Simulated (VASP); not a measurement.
# ReBi (F-43m) in VASP: notebook, part 2 of 2

VASP 6.6.1. The steps go on from the part before.

### 5 Single point, PBE

This run uses another cell than the first one, of 30.07 Å³/atom, 1.042 times its volume.

The input, INCAR:

```
PREC     = Accurate       # precision mode
ENCUT    = 520            # plane-wave cutoff, eV
EDIFF    = 1E-7           # SCF threshold, eV
ISMEAR   = 0              # smearing method
SIGMA    = 0.05           # smearing width, eV
LREAL    = False          # projectors in reciprocal space
LASPH    = True           # aspherical terms in the spheres
NELM     = 60             # most SCF steps
ALGO     = Fast           # electronic algorithm
ISIF     = 2              # what is computed and relaxed
LWAVE    = False          # write WAVECAR
LCHARG   = False          # write CHGCAR
GGA      = PE             # functional
NBANDS   = 18             # bands
```

The input, KPOINTS:

```
Automatic mesh
0
Gamma
  10 10 10
```

The input, POSCAR:

```
ReBi
1.0
    0.0000000000      3.1097581038      3.1097581038
    3.1097581038      0.0000000000      3.1097581038
    3.1097581038      3.1097581038      0.0000000000
Re Bi
1 1
Direct
    0.0000000000      0.0000000000      0.0000000000
    0.2500000000      0.2500000000      0.2500000000
```

Potentials or basis: VASP PAW PBE potentials, release 64 (Re, Bi_d).

On the command line:

```console
> cat potpaw_PBE.64/Re/POTCAR potpaw_PBE.64/Bi_d/POTCAR > POTCAR
> mpirun -np 1 vasp_std > vasp.out
```

OUTCAR:

```text
PREC = Accurate
   ENCUT = 520
   EDIFF = 1E-7
   ISMEAR = 0
   LREAL = False
   LASPH = True
   NELM = 60
   ISIF = 2
   GGA = PE

 ion  position               nearest neighbor table
   1  0.000  0.000  0.000-   2 2.69   2 2.69   2 2.69   2 2.69
   2  0.250  0.250  0.250-   1 2.69   1 2.69   1 2.69   1 2.69

  LATTYP: Found a face centered cubic cell.
 ALAT       =     6.2195162076

  Lattice vectors:

 A1 = (   0.0000000000,   3.1097581038,   3.1097581038)
 A2 = (   3.1097581038,   0.0000000000,   3.1097581038)
[... 192 lines left out ...]
      6      -7.1229      2.00000
[... 481 lines left out ...]
      5     -17.6428      2.00000
      6      -6.1851      2.00000
[... 10 lines left out ...]
     17      14.1117      0.00000
     18      15.0950      0.00000

 [... further k-points ...]
[... 5 lines left out ...]
  --------------------------------------------------------------------------------------
  -------------------------------------------------------------------------------------
  Total       -0.0078823     -0.0078823     -0.0078823      0.0000000      0.0000000      0.0000000
  in kB       -0.2099692     -0.2099692     -0.2099692      0.0000000      0.0000000      0.0000000
  external PRESSURE =      -0.2099692 kB  Pullay stress =       0.0000000 kB

 VOLUME and BASIS-vectors are now :
 -----------------------------------------------------------------------------
  energy-cutoff  :      520.00
  volume of cell :       60.15
      direct lattice vectors                 reciprocal lattice vectors
     0.000000000  3.109758104  3.109758104    -0.160784210  0.160784210  0.160784210
     3.109758104  0.000000000  3.109758104     0.160784210 -0.160784210  0.160784210
     3.109758104  3.109758104  0.000000000     0.160784210  0.160784210 -0.160784210

 POSITION                                       TOTAL-FORCE (eV/Angst)
 -----------------------------------------------------------------------------------
      0.00000      0.00000      0.00000         0.000000      0.000000      0.000000
      1.55488      1.55488      1.55488        -0.000000     -0.000000     -0.000000
 -----------------------------------------------------------------------------------
    total drift:                                0.000000      0.000000      0.000000

  FREE ENERGIE OF THE ION-ELECTRON SYSTEM (eV)
  ---------------------------------------------------
  free  energy   TOTEN  =       -12.2897012638 eV

  energy  without entropy=      -12.2830785186  energy(sigma->0) =      -12.28638989
```

OSZICAR:

```text
N       E                     dE             d eps       ncg     rms          rms(c)
DAV:   1     0.153611996518E+03    0.15361E+03   -0.11611E+04  2590   0.139E+03
DAV:   2    -0.130240068560E+01   -0.15491E+03   -0.15063E+03  2592   0.448E+02
DAV:   3    -0.122563587860E+02   -0.10954E+02   -0.10830E+02  2800   0.118E+02
[... 11 lines left out ...]
RMM:  15    -0.122897004094E+02   -0.17156E-05   -0.17499E-05  2753   0.261E-02    0.583E-04
RMM:  16    -0.122897008632E+02   -0.45380E-06   -0.49115E-06  2663   0.214E-02    0.903E-04
RMM:  17    -0.122897011733E+02   -0.31008E-06   -0.32287E-06  2573   0.183E-02    0.953E-04
RMM:  18    -0.122897012116E+02   -0.38319E-07   -0.10425E-06  2440   0.159E-02    0.328E-04
RMM:  19    -0.122897012638E+02   -0.52246E-07   -0.69269E-07  2076   0.126E-02
   1 F= -.12289701E+02 E0= -.12286390E+02  d E =-.662275E-02
```

stdout:

```text
POSCAR found type information on POSCAR ReBi
 POSCAR found :  2 types and       2 ions
 scaLAPACK will be used
 LDA part: xc-table for (Slater+PW92), standard interpolation
 POSCAR, INCAR and KPOINTS ok, starting setup
 FFT: planning ... GRIDC
 FFT: planning ... GRID_SOFT
 FFT: planning ... GRID
 WAVECAR not read
 entering main loop
```

It took 2.5 min on 1 thread of Intel Xeon Platinum 8259CL at 2.50GHz (Skylake/Cascade Lake), shared host; peak memory 0.24 GiB.

What came out:

| Quantity | Value |
| --- | --- |
| Free energy | -12.2897 eV |
| Pressure | 0.0 GPa |
| Band gap on the k mesh | zero (band 11 reaches 4.40 eV, above the bottom of band 12 at 4.39 eV) |

Caveat: spin-orbit coupling is left out, which moves the levels of the heavy elements.

### 6 Single point, RPBE

This run uses another cell than the first one, of 30.07 Å³/atom, 1.042 times its volume.

The input, INCAR:

```
SYSTEM = ReBi
  PREC = Accurate
  ENCUT = 520
  EDIFF = 1E-7
  ISMEAR = -5
  SIGMA = 0.1
  LREAL = .False.
  LASPH = .True.
  NELM = 80
  ALGO = Normal
  ISIF = 2
  LWAVE = .False.
  LCHARG = .True.
  GGA = RP
  LELF = .True.
  LVHAR = .True.
  NBANDS = 18
```

The input, KPOINTS:

```
Automatic mesh
0
Gamma
  10 10 10
  0 0 0
```

POSCAR is that of step 5.

Potentials or basis: VASP PAW PBE potentials, release 64 (Re, Bi_d).

On the command line:

```console
> cat potpaw_PBE.64/Re/POTCAR potpaw_PBE.64/Bi_d/POTCAR > POTCAR
> mpirun -np 1 vasp_std > vasp.out
```

Wall time 1.7 min (1 thread of Intel Xeon Platinum 8259CL at 2.50GHz (Skylake/Cascade Lake), shared host); peak memory 0.23 GiB.

It converged, with:

```
Free energy            : -11.3889 eV
Pressure               : 1.7 GPa
Band gap on the k mesh : zero (filled and empty bands overlap)
```

Levels at points of the mesh, in eV from the Fermi level:
```csv
k point,band 8,band 9,band 10,band 11,band 12,band 13,band 14,band 15
"(0.00, 0.00, 0.00)",-2.50,-2.50,-0.16,-0.16,2.37,5.78,5.78,5.78
"(0.50, 0.00, 0.00)",-2.21,-2.21,-0.03,-0.03,0.01,3.21,3.21,4.12
"(0.50, 0.50, 0.00)",-1.43,-1.43,-0.64,-0.10,0.02,0.96,0.96,5.66
```

Caveat: the PAW data sets were made with another functional, which shifts forces and pressure a little; spin-orbit coupling is left out, which moves the levels of the heavy elements; tetrahedron occupations give inexact forces and stress in metals.

### 7 Summary

| level | cell | smearing | gap on the mesh (eV) | pressure (GPa) |
| --- | --- | --- | --- | --- |
| PBE | a = 4.338 Å, angles 60.0°, 2 atoms | gaussian 0.05 eV | - | 3.6 |
| PBE | a = 4.368 Å, angles 60.0°, 2 atoms | gaussian 0.05 eV | none | 1.7 |
| PBE | a = 4.398 Å, angles 60.0°, 2 atoms | gaussian 0.05 eV | none | 0.0 |
| RPBE | a = 4.398 Å, angles 60.0°, 2 atoms | tetrahedron | none | 1.7 |

Alike in all rows: task single point; potentials or basis VASP PAW PBE potentials, release 64 (Re, Bi_d); no spin polarisation; k mesh 10 × 10 × 10; cutoff (eV) 520.

Caveats: spin-orbit coupling is left out, which moves the levels of the heavy elements; the PAW data sets were made with another functional, which shifts forces and pressure a little (some runs); tetrahedron occupations give inexact forces and stress in metals (some runs).

Absolute energies hang on the potentials; compare differences alone.
